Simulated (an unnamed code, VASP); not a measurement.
WSe2 in VASP and in the unnamed code

```
CELL_PARAMETERS angstrom
3.28575 0.00000 0.00000
-1.64288 2.84555 0.00000
0.00000 0.00000 32.00000
ATOMIC_POSITIONS crystal
W 0.00000 0.00000 0.50000
Se 0.33333 0.66667 0.55264
Se 0.33333 0.66667 0.44736
```

Alike in both runs: functional PBE; dispersion D3(BJ); k mesh 9 × 9 × 1; occupations gaussian, width 0.02 eV; no spin polarisation.

The unnamed code relaxed the structure, and its values are those at the end. VASP's run is a single point on that final structure, the one shown.

|  | VASP | unnamed code |
| --- | --- | --- |
| version | VASP 6.6.1 | unnamed code |
| potentials or method | VASP PAW PBE potentials, release 64 (W_sv, Se), cutoff 400 eV | scalar-relativistic, plane waves, PAW |
| valence electrons in the cell | 26 | 46 |

|  | VASP | unnamed code | unnamed code less VASP |
| --- | --- | --- | --- |
| gap on the k mesh at the Fermi level (eV) | 1.67 | 1.67 | +0.004 |
| least direct gap on the mesh (eV) | 1.67 | 1.67 | +0.004 |
| rms of the force components (eV/Å) | 0.025 | 0.002 | -0.0230 |

VASP's potentials hold 26 valence electrons a cell and the unnamed code's 46, so a difference there can come from the potentials and not from the codes.

Spin-orbit coupling is off throughout.

Run times:

|  | VASP | unnamed code |
| --- | --- | --- |
| wall time | not given | 17 s |
| run on | 1 core | 1 thread |
| processor | Intel Xeon Platinum 8375C (Ice Lake) | AMD EPYC 7R43 (Zen 3) |
| launch command | `mpirun -np 1 vasp_std > vasp.out` | `dft run input.yaml --threads 1 --pin off --max-ram 3072MiB --backend cpu --events-out ev --progress --plain --runs-dir out` |

Each time is that of a single run on a host shared with other jobs, which can slow it. The unnamed code's time covers its whole relaxation, of 2 steps. The unnamed code was a development build. These times show the scale of the cost.
